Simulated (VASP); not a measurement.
Input of a VASP 6.6.1 run:

INCAR

```
PREC = Accurate
ENCUT = 400
EDIFF = 1E-6
ISMEAR = 0
SIGMA = 0.1
LREAL = F
LASPH = T
NELM = 120
ALGO = Normal
ISIF = 2
LWAVE = F
LCHARG = F
LDIPOL = T
IDIPOL = 3
DIPOL = 0.5 0.5 0.500
GGA = PE
IVDW = 12
NBANDS = 18
GGA_COMPAT = F
NELMDL = -8
```

File KPOINTS:

```
Automatic mesh
0
Gamma
  15 15 1
```

POSCAR

```
TaTeSe
1.0
    3.5490000000      0.0000000000      0.0000000000
   -1.7745000000      3.0735241580      0.0000000000
    0.0000000000      0.0000000000     32.0000000000
Ta Se Te
1 1 1
Direct
    0.0000000000      0.0000000000      0.5029985269
    0.3333333333      0.6666666667      0.5512154590
    0.6666666667      0.3333333333      0.4456217090
```

Potentials or basis: VASP PAW PBE potentials, release 64 (Ta_pv, Se, Te).

Run with:

```console
$ cat potpaw_PBE.64/Ta_pv/POTCAR potpaw_PBE.64/Se/POTCAR potpaw_PBE.64/Te/POTCAR > POTCAR
$ mpirun -np 1 vasp_std > vasp.out
```

(1) Predict the dispersion energy per atom.

(2) What does it give for the band gap on the k mesh?

## Answers

(1) -0.345 eV.

(2) zero (an odd number of electrons rules out a gap without spin polarisation).

Caveat: spin-orbit coupling is left out, which moves the levels of the heavy elements; an odd number of electrons without spin polarisation forces a metal; a magnetic or distorted state may lie lower.

The PBE+D3(BJ) single point behind this (3 atoms in its input) needed 2.6 min of wall time on one MPI rank of Intel Xeon 8481C. The host was shared with other jobs.
